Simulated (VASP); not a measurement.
# Ir (P6_3/mmc) in VASP: elastic constants with LDA

Aim: the elastic constants of Ir with LDA.

Program: VASP 6.6.1. These are calculated values, not measurements. Logs are shortened: lines on timing, memory, paths and dates and some standing lists are left out, and cuts for length are marked.

### Step 1. The cell of the first run

The structure is hexagonal, space group P6_3/mmc (No. 194). Conventional cell: a = 2.696 Å, b = 2.696 Å, c = 4.371 Å, α = 90.00°, β = 90.00°, γ = 120.00°. Within 3.5 Å of Ir (site symmetry -6m2) lie 12 Ir at 2.68 to 2.70 Å.

This isn't the form of Ir at room conditions, which is fcc.

### Step 2. Elastic constants, LDA

Input file INCAR:

```
PREC     = Accurate       # precision mode
ENCUT    = 600            # plane-wave cutoff, eV
EDIFF    = 1E-8           # SCF threshold, eV
ISMEAR   = -1             # smearing method
SIGMA    = 0.15           # smearing width, eV
LREAL    = F              # projectors in reciprocal space
LASPH    = T              # aspherical terms in the spheres
NELM     = 100            # most SCF steps
ALGO     = Fast           # electronic algorithm
ISIF     = 3              # what is computed and relaxed
LWAVE    = F              # write WAVECAR
LCHARG   = F              # write CHGCAR
GGA      = CA             # functional
NBANDS   = 16             # bands
IBRION   = 6              # ionic algorithm
NFREE    = 2            
POTIM    = 0.015          # step
NSW      = 1              # ionic steps
```

Input file KPOINTS:

```
regular mesh
0
Gamma
  18 18 10
```

Input file POSCAR:

```
Ir
1.0
    2.6961262787      0.0000000000      0.0000000000
   -1.3480631394      2.3349138492      0.0000000000
    0.0000000000      0.0000000000      4.3708789315
Ir
2
Direct
    0.6666666667      0.3333333333      0.7500000000
    0.3333333333      0.6666666667      0.2500000000
```

Potentials or basis: VASP PAW LDA potentials, release 64 (Ir).

Launch:

```sh
cat potpaw_LDA.64/Ir/POTCAR > POTCAR
mpirun -np 1 vasp_std > vasp.out
```

OUTCAR:

```text
PREC = Accurate
   ENCUT = 600
   EDIFF = 1E-8
   ISMEAR = -1
   LREAL = F
   LASPH = T
   NELM = 100
   ISIF = 3
   GGA = CA
   IBRION = 6
   NFREE = 2
   POTIM = 0.015
   NSW = 1

 ion  position               nearest neighbor table
   1  0.667  0.333  0.750-   2 2.68   2 2.68   2 2.68   2 2.68   2 2.68   2 2.68
   2  0.333  0.667  0.250-   1 2.68   1 2.68   1 2.68   1 2.68   1 2.68   1 2.68

  LATTYP: Found a hexagonal cell.
 ALAT       =     2.6961262787
 C/A-ratio  =     1.6211699600

  Lattice vectors:

 A1 = (   2.6961262787,   0.0000000000,   0.0000000000)
 A2 = (  -1.3480631394,   2.3349138492,   0.0000000000)
 A3 = (   0.0000000000,   0.0000000000,   4.3708789315)

Analysis of symmetry for initial positions (statically):
=====================================================================
 Subroutine PRICEL returns:
 Original cell was already a primitive cell.

 Routine SETGRP: Setting up the symmetry group for a
 hexagonal supercell.

 Subroutine GETGRP returns: Found 24 space group operations
 (whereof 12 operations were pure point group operations)
 out of a pool of 24 trial point group operations.

The static configuration has the point symmetry D_3d.
 The point group associated with its full space group is D_6h.

Analysis of symmetry for dynamics (positions and initial velocities):
=====================================================================
 Subroutine PRICEL returns:
 Original cell was already a primitive cell.

 Routine SETGRP: Setting up the symmetry group for a
 hexagonal supercell.

 Subroutine GETGRP returns: Found 24 space group operations
 (whereof 12 operations were pure point group operations)
 out of a pool of 24 trial point group operations.

The dynamic configuration has the point symmetry D_3d.
 The point group associated with its full space group is D_6h.
[... 792 lines left out ...]
      6       7.1911      2.00000
[... 8 lines left out ...]
     15      21.8398      0.00000
     16      24.5921      0.00000

 [... further k-points ...]

------------------------ aborting loop because EDIFF is reached ----------------------------------------

  FORCE on cell =-STRESS in cart. coord.  units (eV):
  Direction    XX          YY          ZZ          XY          YZ          ZX
  --------------------------------------------------------------------------------------
  -------------------------------------------------------------------------------------
  Total        1.3453727      1.3453727      1.3600901     -0.0000000      0.0000000     -0.0000000
  in kB       78.3381550     78.3381550     79.1951138     -0.0000000      0.0000000     -0.0000000
  external PRESSURE =      78.6238080 kB  Pullay stress =       0.0000000 kB
[... 17 lines left out ...]
  FREE ENERGIE OF THE ION-ELECTRON SYSTEM (eV)
  ---------------------------------------------------
  free  energy   TOTEN  =       -20.5671131321 eV

  energy  without entropy=      -20.4026451194  energy(sigma->0) =      -20.48487913

 INTERNAL STRAIN TENSORS FROM STRAINED CELLS
 ============================================

 INTERNAL STRAIN TENSOR FOR ION    1 for displacements in x,y,z  (eV/Angst):
          X           Y           Z          XY          YZ          ZX
  --------------------------------------------------------------------------------
  x    -0.00000     0.00000     0.00000     2.04879    -0.00000     0.00000
  y     2.05996    -2.03376    -0.00000     0.00027     0.00009    -0.00000
  z     0.00000     0.00000     0.00000    -0.00000    -0.00565    -0.00000

 INTERNAL STRAIN TENSORS FROM DISPLACED ATOMS
 ============================================

 INTERNAL STRAIN TENSOR FOR ION    1 for displacements in x,y,z  (eV/Angst):
          X           Y           Z          XY          YZ          ZX
  --------------------------------------------------------------------------------
  x    -0.00000     0.00000    -0.00000     2.04128     0.00000     0.00000
  y     2.04128    -2.04128    -0.00000     0.00000     0.00000     0.00000
  z     0.00000     0.00000     0.00000     0.00000     0.00000    -0.00000

 INTERNAL STRAIN TENSOR FOR ION    2 for displacements in x,y,z  (eV/Angst):
          X           Y           Z          XY          YZ          ZX
  --------------------------------------------------------------------------------
  x     0.00000    -0.00000     0.00000    -2.04128     0.00000     0.00000
  y    -2.04128     2.04128     0.00000    -0.00000     0.00000     0.00000
  z    -0.00000    -0.00000     0.00000    -0.00000     0.00000     0.00000

 Eigenvectors and eigenvalues of the dynamical matrix
 ----------------------------------------------------

   1 f  =    6.482823 THz    40.732776 2PiTHz  216.243687 cm-1    26.810788 meV
             X         Y         Z           dx          dy          dz
      1.348063  0.778305  3.278159     0.000000    0.000000   -0.707107
     -0.000000  1.556609  1.092720    -0.000000    0.000000    0.707107
[... 16 lines left out ...]
   5 f  =    0.000000 THz     0.000000 2PiTHz    0.000000 cm-1     0.000000 meV
             X         Y         Z           dx          dy          dz
      1.348063  0.778305  3.278159    -0.000000   -0.000000    0.707107
     -0.000000  1.556609  1.092720     0.000000    0.000000    0.707107

   6 f/i=    0.000000 THz     0.000000 2PiTHz    0.000001 cm-1     0.000000 meV
             X         Y         Z           dx          dy          dz
      1.348063  0.778305  3.278159    -0.511473   -0.488257   -0.000000
     -0.000000  1.556609  1.092720    -0.511473   -0.488257    0.000000

--------------------------------------------------------------------------------------------------------

 ELASTIC MODULI CONTR FROM IONIC RELAXATION (kBar)
 Direction    XX          YY          ZZ          XY          YZ          ZX
 --------------------------------------------------------------------------------
 XX         -42.3699     42.3699      0.0000      0.0000      0.0000      0.0000
 YY          42.3699    -42.3699     -0.0000      0.0000      0.0000      0.0000
 ZZ           0.0000     -0.0000     -0.0000      0.0000      0.0000     -0.0000
 XY           0.0000      0.0000      0.0000    -42.3699      0.0000      0.0000
 YZ           0.0000      0.0000      0.0000      0.0000      0.0000      0.0000
 ZX           0.0000      0.0000     -0.0000      0.0000      0.0000     -0.0000
 --------------------------------------------------------------------------------

 TOTAL ELASTIC MODULI (kBar)
 Direction    XX          YY          ZZ          XY          YZ          ZX
 --------------------------------------------------------------------------------
 XX        7233.2435   2580.7144   2911.0295     -0.0000     -0.0000     -0.0000
 YY        2580.7144   7233.2435   2911.0295     -0.0000     -0.0000      0.0000
 ZZ        2911.0295   2911.0295   7220.5085     -0.0000     -0.0000     -0.0000
 XY          -0.0000     -0.0000     -0.0000   2326.2645      0.0000      0.0000
 YZ           0.0000     -0.0000     -0.0000      0.0000   1118.8949     -0.0000
 ZX          -0.0000     -0.0000     -0.0000      0.0000     -0.0000   1118.8949
 --------------------------------------------------------------------------------
```

stdout:

```text
POSCAR found type information on POSCAR Ir
 POSCAR found :  1 types and       2 ions
 scaLAPACK will be used
 LDA part: xc-table for (Slater(with rela. corr.)+CA(PZ))
 , standard interpolation
 POSCAR, INCAR and KPOINTS ok, starting setup
 FFT: planning ... GRIDC
 FFT: planning ... GRID_SOFT
 FFT: planning ... GRID
 WAVECAR not read
 entering main loop
 Found     2 degrees of freedom:
 Adding 6 more for cell shape distortion
 Finite differences POTIM= 0.01500 DOF=   8
 bond charge predicted
 Finite differences progress:
 bond charge predicted
 Finite differences progress:
 bond charge predicted
 Finite differences progress:
 bond charge predicted
 Finite differences progress:
 bond charge predicted
 Finite differences progress:
 bond charge predicted
 Finite differences progress:
 bond charge predicted
 Finite differences progress:
 bond charge predicted
 Finite differences progress:
 bond charge predicted
 Finite differences progress:
 bond charge predicted
 Finite differences progress:
 bond charge predicted
 Finite differences progress:
 bond charge predicted
 Finite differences progress:
 bond charge predicted
 Finite differences progress:
 bond charge predicted
 Finite differences progress:
 bond charge predicted
 Finite differences progress:
 bond charge predicted
 Finite differences progress:
```

It took 81 min on 1 thread of Oxide Virtual Turin-like, shared host; peak memory 0.82 GiB.

Results:

```yaml
Voigt_bulk_modulus: 436 GPa
Highest_phonon_frequency_at_Γ: 216 cm⁻¹
```

Phonon frequencies in cm⁻¹ (negative: imaginary):
```tsv
q point	frequencies
(0.000, 0.000, 0.000)	0 0 0 127 127 216
```

Elastic tensor in Voigt notation (GPa, in the Cartesian axes of the cell as first typed):
```
731 266 299   0   0   0
266 731 299   0   0   0
299 299 730   0   0   0
  0   0   0 112   0   0
  0   0   0   0 112   0
  0   0   0   0   0 233
```

Clamped-ion elastic tensor (GPa):
```
735 262 299   0   0   0
262 735 299   0   0   0
299 299 730   0   0   0
  0   0   0 112   0   0
  0   0   0   0 112   0
  0   0   0   0   0 237
```

On the elastic constants: the cell is under a pressure of 7.8 GPa, the mean of the first three numbers on OUTCAR's first "in kB" line. That line isn't among those quoted here. By the convention of its IBRION = 6 tables, VASP leaves the pressure out of the nine constants of the upper-left block (C11, C12, …, C33). The slopes of stress against strain, which give the moduli and decide stability, include it. So 7.8 GPa was added to those nine, and the others, such as C44, are unchanged. That makes C11 731 GPa in place of 723, and the Voigt bulk modulus 436 GPa in place of 428. The table in the OUTCAR excerpt is as VASP printed it.

Caveat: the cell is under stress, which shifts elastic constants; spin-orbit coupling is left out, which moves the levels of the heavy elements.
